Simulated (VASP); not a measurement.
# LiF (Fm-3m) in VASP: notebook

The runs below take LiF through single point, relaxation of cell and atoms, with LDA.

All numbers are computed with VASP 6.6.1; they aren't measurements. Logs are shortened: lines on timing, memory, paths and dates and some standing lists are left out, and cuts for length are marked.

### 1 The cell of the first run

Symmetry: Fm-3m, No. 225, cubic system. The conventional cell has a = 3.909 Å, b = 3.909 Å, c = 3.909 Å, α = 90.00°, β = 90.00°, γ = 90.00°. Li (site symmetry m-3m) has 6 F at 1.95 Å within 2.6 Å. F (site symmetry m-3m) has 6 Li at 1.95 Å within 2.6 Å.

### 2 Single point, LDA

INCAR

```
SYSTEM = LiF
  PREC = Accurate
  ENCUT = 750
  EDIFF = 1E-6
  ISMEAR = 0
  SIGMA = 0.02
  LREAL = .FALSE.
  LASPH = .TRUE.
  NELM = 120
  ALGO = Normal
  ISIF = 2
  LWAVE = .FALSE.
  LCHARG = .FALSE.
  NBANDS = 12
  GGA_COMPAT = .FALSE.
```

KPOINTS

```
Automatic mesh
0
G
  10 10 10
  0 0 0
```

POSCAR

```
LiF
1.0
    0.0000000000      1.9544544181      1.9544544181
    1.9544544181      0.0000000000      1.9544544181
    1.9544544181      1.9544544181      0.0000000000
Li F
1 1
Direct
    0.0000000000      0.0000000000      0.0000000000
    0.5000000000      0.5000000000      0.5000000000
```

Potentials or basis: VASP PAW LDA potentials, release 64 (Li_sv, F).

Command:

```sh
$ cat potpaw_LDA.64/Li_sv/POTCAR potpaw_LDA.64/F/POTCAR > POTCAR
$ mpirun -np 1 vasp_std > vasp.out
```

OUTCAR:

```text
SYSTEM = LiF
   PREC = Accurate
   ENCUT = 750
   EDIFF = 1E-6
   ISMEAR = 0
   LREAL = .FALSE.
   LASPH = .TRUE.
   NELM = 120
   ISIF = 2

 ion  position               nearest neighbor table
   1  0.000  0.000  0.000-   2 1.95   2 1.95   2 1.95   2 1.95   2 1.95   2 1.95
   2  0.500  0.500  0.500-   1 1.95   1 1.95   1 1.95   1 1.95   1 1.95   1 1.95

  LATTYP: Found a face centered cubic cell.
 ALAT       =     3.9089088362

  Lattice vectors:

 A1 = (   0.0000000000,   1.9544544181,   1.9544544181)
 A2 = (   1.9544544181,   0.0000000000,   1.9544544181)
 A3 = (   1.9544544181,   1.9544544181,   0.0000000000)

Analysis of symmetry for initial positions (statically):
=====================================================================
 Subroutine PRICEL returns:
 Original cell was already a primitive cell.

 Routine SETGRP: Setting up the symmetry group for a
 face centered cubic supercell.

 Subroutine GETGRP returns: Found 48 space group operations
 (whereof 48 operations were pure point group operations)
 out of a pool of 48 trial point group operations.

The static configuration has the point symmetry O_h .

Analysis of symmetry for dynamics (positions and initial velocities):
=====================================================================
 Subroutine PRICEL returns:
 Original cell was already a primitive cell.

 Routine SETGRP: Setting up the symmetry group for a
 face centered cubic supercell.

 Subroutine GETGRP returns: Found 48 space group operations
 (whereof 48 operations were pure point group operations)
 out of a pool of 48 trial point group operations.

The dynamic configuration has the point symmetry O_h .

 Subroutine INISYM returns: Found 48 space group operations
 (whereof 48 operations are pure point group operations),
 and found     1 'primitive' translations

----------------------------------------------------------------------------------------

                                     Primitive cell

  volume of cell :      14.9316

  direct lattice vectors                    reciprocal lattice vectors
     0.000000000  1.954454418  1.954454418    -0.255825869  0.255825869  0.255825869
     1.954454418  0.000000000  1.954454418     0.255825869 -0.255825869  0.255825869
     1.954454418  1.954454418  0.000000000     0.255825869  0.255825869 -0.255825869

  length of vectors
     2.764015945  2.764015945  2.764015945     0.443103403  0.443103403  0.443103403

  position of ions in fractional coordinates (direct lattice)
     0.000000000  0.000000000  0.000000000
     0.500000000  0.500000000  0.500000000

  ion indices of the primitive-cell ions
   primitive index   ion index
                 1           1
                 2           2

----------------------------------------------------------------------------------------

 KPOINTS: Automatic mesh

Automatic generation of k-mesh.
 Grid dimensions read from file:
 generate k-points for:   10   10   10

 Generating k-lattice:

  Cartesian coordinates                     Fractional coordinates (reciprocal lattice)
    -0.025582587  0.025582587  0.025582587     0.100000000  0.000000000  0.000000000
     0.025582587 -0.025582587  0.025582587     0.000000000  0.100000000  0.000000000
     0.025582587  0.025582587 -0.025582587     0.000000000  0.000000000  0.100000000

  Length of vectors
     0.044310340  0.044310340  0.044310340

  Shift w.r.t. Gamma in fractional coordinates (k-lattice)
     0.000000000  0.000000000  0.000000000

 Subroutine IBZKPT returns following result:
 ===========================================

 Found     47 irreducible k-points:

 Following reciprocal coordinates:
            Coordinates               Weight
  0.000000  0.000000  0.000000      1.000000
  0.100000  0.000000  0.000000      8.000000
  0.200000  0.000000  0.000000      8.000000
  0.300000  0.000000  0.000000      8.000000
  0.400000  0.000000  0.000000      8.000000
  0.500000  0.000000  0.000000      4.000000
[... 16 lines left out ...]
  0.300000  0.300000  0.000000      6.000000
  0.400000  0.300000  0.000000     24.000000
 [... further k-points ...]
   k-points           NKPTS =     47   k-points in BZ     NKDIM =     47   number of bands    NBANDS=     12
   number of dos      NEDOS =    301   number of ions     NIONS =      2
   total plane-waves  NPLWV =  21952
   dimension x,y,z NGX =    28 NGY =   28 NGZ =   28
   dimension x,y,z NGXF=    56 NGYF=   56 NGZF=   56
   ions per type =               1   1
   NGX,Y,Z   is equivalent  to a cutoff of  16.84, 16.84, 16.84 a.u.
   NGXF,Y,Z  is equivalent  to a cutoff of  33.68, 33.68, 33.68 a.u.
 SYSTEM =  LiF
   PREC   = accura    normal or accurate (medium, high low for compatibility)
   ISTART =      0    job   : 0-new  1-cont  2-samecut
   ICHARG =      2    charge: 1-file 2-atom 10-const
   ISPIN  =      1    spin polarized calculation?
   LNONCOLLINEAR =      F non collinear calculations
   LSORBIT =      F    spin-orbit coupling
   LASPH  =      T    aspherical Exc in radial PAW
   ENCUT  =  750.0 eV  55.12 Ry    7.42 a.u.   6.17  6.17  6.17*2*pi/ulx,y,z
   NELM   =    120;   NELMIN=  2; NELMDL= -5     # of ELM steps
   EDIFF  = 0.1E-05   stopping-criterion for ELM
   LREAL  =      F    real-space projection
   EDIFFG = 0.1E-04   stopping-criterion for IOM
   NSW    =      0    number of steps for IOM
   IBRION =     -1    ionic relax: 0-MD 1-quasi-New 2-CG
   NFREE  =      0    steps in history (QN), initial steepest desc. (CG)
   ISIF   =      2    stress and relaxation
   ISYM   =      2    0-nonsym 1-usesym 2-fastsym
   POTIM  = 0.5000    time-step for ionic-motion
   TEBEG  =    0.0;   TEEND  =   0.0 temperature during run
   PSTRESS=    0.0 pullay stress
   NELECT =      10.0000    total number of electrons
   NUPDOWN=      -1.0000    fix difference up-down
   EMIN   =  10.00;   EMAX   =-10.00  energy-range for DOS
   EFERMI =   0.00;   METHOD = LEGACY
   ISMEAR =     0;   SIGMA  =   0.02  broadening in eV -4-tet -1-fermi 0-gaus
   EFERMI_NEDOS =   21; number of points for ismear=-14 and -15
   IALGO  =     38    algorithm
   IMIX   =      4    mixing-type and parameters
     AMIX     =   0.40;   BMIX     =  1.00
     AMIX_MAG =   1.60;   BMIX_MAG =  1.00
  volume/ion in A,a.u.               =       7.47        50.38
  Fermi-wavevector in a.u.,A,eV,Ry     =   1.432317  2.706688 27.912805  2.051533
  Thomas-Fermi vector in A             =   2.551958
   LORBIT       =      0    0 simple, 1 ext, 2 COOP (PROOUT), +10 PAW based schemes
   GGA     = CA    functional components
   LHFCALC =     F    Hartree Fock is set to
   AEXX    =    0.0000 exact exchange contribution
   IVDW    =     0    specifies the selected vdW correction
   LEPSILON=     F    determine dielectric tensor
   LRPA    =     F    only Hartree local field effects (RPA)
 non-spin polarized calculation
 Gauss-broadening in eV      SIGMA  =   0.02
  energy-cutoff  :      750.00
  volume of cell :       14.93
 maximum number of plane-waves:       725
 NGX is ok and might be reduce to    28

 number of electron      10.0000000 magnetization

 number of electron       9.9999997 magnetization

 Free energy of the ion-electron system (eV)
  ---------------------------------------------------
  ext. energy  EPLUGINS =         0.00000000
  ---------------------------------------------------
  free energy    TOTEN  =       -10.50677890 eV

  energy without entropy =      -10.50677890  energy(sigma->0) =      -10.50677890

 E-fermi :  -0.6046     XC(G=0): -11.1253

 val. band max:       -0.7200933812   @ k =   0.0000   0.0000   0.0000
 cond. band min:       8.9604948409   @ k =   0.0000   0.0000   0.0000
 fundamental gap:      9.6805882221
 Fermi energy:        -0.6046392468

 k-point     1 :       0.0000    0.0000    0.0000
  band No.  band energies     occupation
      1     -40.2965      2.00000
      2     -20.5468      2.00000
      3      -0.7201      2.00000
      4      -0.7201      2.00000
      5      -0.7201      2.00000
      6       8.9605      0.00000
      7      23.9193      0.00000
      8      23.9193      0.00000
      9      23.9193      0.00000
     10      24.0845      0.00000
     11      24.0845      0.00000
     12      24.0845      0.00000

 k-point     2 :       0.1000    0.0000    0.0000
  band No.  band energies     occupation
      1     -40.2868      2.00000
      2     -20.5013      2.00000
      3      -1.0427      2.00000
      4      -0.7467      2.00000
      5      -0.7467      2.00000
      6       9.2411      0.00000
      7      20.9674      0.00000
      8      22.5142      0.00000
      9      22.5142      0.00000
     10      25.2367      0.00000
     11      25.2367      0.00000
     12      25.3677      0.00000

 k-point     3 :       0.2000    0.0000    0.0000
  band No.  band energies     occupation
      1     -40.2616      2.00000
      2     -20.3791      2.00000
      3      -1.8213      2.00000
      4      -0.8151      2.00000
      5      -0.8151      2.00000
      6       9.8249      0.00000
      7      18.4468      0.00000
      8      20.9095      0.00000
      9      20.9095      0.00000
     10      26.4413      0.00000
     11      26.6607      0.00000
     12      26.6607      0.00000
[... 286 lines left out ...]
 k-point    23 :       0.3000    0.3000    0.0000
  band No.  band energies     occupation
      1     -40.2120      2.00000
      2     -20.0353      2.00000
      3      -2.9087      2.00000
      4      -1.5026      2.00000
      5      -1.5026      2.00000
      6      12.1045      0.00000
      7      17.2787      0.00000
      8      18.8426      0.00000
      9      20.2185      0.00000
     10      20.2185      0.00000
     11      35.0332      0.00000
     12      35.5995      0.00000

 k-point    24 :       0.4000    0.3000    0.0000
  band No.  band energies     occupation
      1     -40.1934      2.00000
      2     -19.8943      2.00000
      3      -3.4090      2.00000
      4      -1.7492      2.00000
      5      -1.6175      2.00000
      6      12.8831      0.00000
      7      16.1814      0.00000
      8      18.3934      0.00000
      9      19.9633      0.00000
     10      21.0574      0.00000
     11      34.9902      0.00000
     12      35.4295      0.00000

 [... further k-points ...]

------------------------ aborting loop because EDIFF is reached ----------------------------------------

  FORCE on cell =-STRESS in cart. coord.  units (eV):
  Direction    XX          YY          ZZ          XY          YZ          ZX
  --------------------------------------------------------------------------------------
  -------------------------------------------------------------------------------------
  Total       -0.0493372     -0.0493372     -0.0493372      0.0000000      0.0000000     -0.0000000
  in kB       -5.2939330     -5.2939330     -5.2939330      0.0000000      0.0000000     -0.0000000
  external PRESSURE =      -5.2939330 kB  Pullay stress =       0.0000000 kB

 VOLUME and BASIS-vectors are now :
 -----------------------------------------------------------------------------
  energy-cutoff  :      750.00
  volume of cell :       14.93
      direct lattice vectors                 reciprocal lattice vectors
     0.000000000  1.954454418  1.954454418    -0.255825869  0.255825869  0.255825869
     1.954454418  0.000000000  1.954454418     0.255825869 -0.255825869  0.255825869
     1.954454418  1.954454418  0.000000000     0.255825869  0.255825869 -0.255825869

 POSITION                                       TOTAL-FORCE (eV/Angst)
 -----------------------------------------------------------------------------------
      0.00000      0.00000      0.00000         0.000000     -0.000000      0.000000
      1.95445      1.95445      1.95445        -0.000000      0.000000     -0.000000
 -----------------------------------------------------------------------------------
    total drift:                                0.000000      0.000000      0.000000

  FREE ENERGIE OF THE ION-ELECTRON SYSTEM (eV)
  ---------------------------------------------------
  free  energy   TOTEN  =       -10.5067788999 eV

  energy  without entropy=      -10.5067788999  energy(sigma->0) =      -10.50677890
```

Wall time 18 s (1 thread of Intel Xeon 8481C, shared host); peak memory 0.14 GiB.

What came out:

```
Free energy            : -10.5068 eV
Pressure               : -0.5 GPa
Band gap on the k mesh : 9.68 eV
```

Levels at points of the mesh, in eV from the valence-band top:
```tsv
k point	band 1	band 2	band 3	band 4	band 5	band 6	band 7	band 8	band 9	band 10
(0.00, 0.00, 0.00)	-39.58	-19.83	0.00	0.00	0.00	9.68	24.64	24.64	24.64	24.80
(0.50, 0.00, 0.00)	-39.48	-19.31	-2.87	-0.26	-0.26	10.85	17.46	19.12	19.12	31.52
(0.50, 0.50, 0.00)	-39.45	-18.94	-3.53	-1.18	-1.18	15.28	16.45	18.24	20.83	20.83
```

A k mesh can miss the band edges. Expect the measured gap to be larger: semilocal functionals such as LDA lack the derivative discontinuity.

### 3 Relaxation of cell and atoms, LDA

INCAR

```
SYSTEM = LiF
PREC = Accurate ; ENCUT = 750
EDIFF = 1E-7 ; ISMEAR = 0
SIGMA = 0.02 ; LREAL = .FALSE.
LASPH = .TRUE. ; NELM = 120
ALGO = Normal ; ISIF = 3
LWAVE = .FALSE. ; LCHARG = .FALSE.
GGA = CA ; IBRION = 2
NSW = 100 ; EDIFFG = -0.005
GGA_COMPAT = .FALSE. ; NELMIN = 4
```

KPOINTS is that of step 2.

POSCAR is that of step 2.

Potentials or basis: VASP PAW LDA potentials, release 64 (Li_sv, F).

Command:

```sh
$ cat potpaw_LDA.64/Li_sv/POTCAR potpaw_LDA.64/F/POTCAR > POTCAR
$ mpirun -np 1 vasp_std > vasp.out
```

Run time: 32 s. Hardware: 1 thread of Intel Xeon 8481C, shared host; peak memory 0.14 GiB.

The run converged. Its results:

| Item | Value |
| --- | --- |
| Free energy | -10.5069 eV |
| Relaxed volume | 7.42 Å³/atom |
| Relaxed cell | a = 2.758 Å, b = 2.758 Å, c = 2.758 Å, α = 60.00°, β = 60.00°, γ = 60.00° |
| Space group after relaxing (to 0.1 Å) | Fm-3m (No. 225) |
| Energy gained by relaxing | 0.1 meV/atom |
| Ionic steps | 4 |
| Pressure after relaxing | 0.0 GPa |
| Band gap on the k mesh | 9.74 eV |

The path:
```csv
step,energy change (eV),largest force (eV/Å),pressure (GPa),volume (Å³)
1,0.0000,0.0000,-0.56,14.93
2,-0.0001,0.0000,-0.21,14.88
3,-0.0001,0.0000,0.12,14.82
4,-0.0002,0.0000,0.01,14.84
```

Final structure:
```xyz
2
Lattice="0.0000 1.9505 1.9505 1.9505 0.0000 1.9505 1.9505 1.9505 0.0000" Properties=species:S:1:pos:R:3 pbc="T T T"
Li    0.0000    0.0000    0.0000
F     1.9505    1.9505    1.9505
```

Levels at points of the mesh, in eV from the valence-band top:
```tsv
k point	band 2	band 3	band 4	band 5	band 6	band 7	band 8	band 9
(0.00, 0.00, 0.00)	-19.85	0.00	0.00	0.00	9.74	24.72	24.72	24.72
(0.50, 0.00, 0.00)	-19.32	-2.89	-0.27	-0.27	10.88	17.53	19.17	19.17
(0.50, 0.50, 0.00)	-18.95	-3.56	-1.19	-1.19	15.34	16.48	18.32	20.90
```

A k mesh can miss the band edges. LDA gaps usually lie below the measured ones, often by a third to a half.
